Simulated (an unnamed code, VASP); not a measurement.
# Two plane-wave programs on Sr

Contents of INCAR:

```
SYSTEM = Sr
  PREC = Accurate
  ENCUT = 520
  EDIFF = 1E-7
  ISMEAR = 0
  SIGMA = 0.15
  LREAL = .FALSE.
  LASPH = .TRUE.
  NELM = 80
  ALGO = Fast
  ISIF = 2
  LWAVE = .FALSE.
  LCHARG = .FALSE.
  NBANDS = 11
```

KPOINTS

```
regular mesh
0
G
  14 14 14
  0 0 0
```

POSCAR

```
Sr
1.0
   -2.4613750000      2.4613750000      2.4977500000
    2.4613750000     -2.4613750000      2.4977500000
    2.4613750000      2.4613750000     -2.4977500000
Sr
1
Direct
    0.0000000000      0.0000000000      0.0000000000
```

Input for the unnamed code:

```yaml
crystal:
  lattice:
    - [-2.461375, 2.461375, 2.49775]
    - [2.461375, -2.461375, 2.49775]
    - [2.461375, 2.461375, -2.49775]
  atoms:
    - { symbol: Sr, position: [0.0, 0.0, 0.0] }
basis:
  ecutwfc: 420
kpoints:
  mp_grid: { grid: [14, 14, 14] }
hamiltonian:
  xc: lda
scf:
  occupations: { method: gaussian, width: 0.15 }
output:
  forces: true
  stress: true
  eigenvalues: true
```

Change from the starting cell: strain +0.015 along x and y, +0.030 along z, atoms carried along.

Alike in both runs: task single point; functional LDA; k mesh 14 × 14 × 14; occupations gaussian, width 0.15 eV; no spin polarisation.

|  | VASP | unnamed code |
| --- | --- | --- |
| version | VASP 6.6.1 | unnamed code |
| potentials or method | VASP PAW LDA potentials, release 64 (Sr_sv) | scalar-relativistic, plane waves, PAW |
| plane-wave cutoff (eV) | 520 | 420 |
| valence electrons in the cell | 10 | 10 |

|  | VASP | unnamed code | unnamed code less VASP |
| --- | --- | --- | --- |
| gap on the k mesh at the Fermi level (eV) | none | none | - |
| pressure (GPa) | -2.2 | -2.2 | +0.01 |

LDA's correlation is that of Perdew and Zunger in VASP and of Perdew and Wang (1992) in the unnamed code. A gap of «none» marks a metal or a gap that the smearing closes.
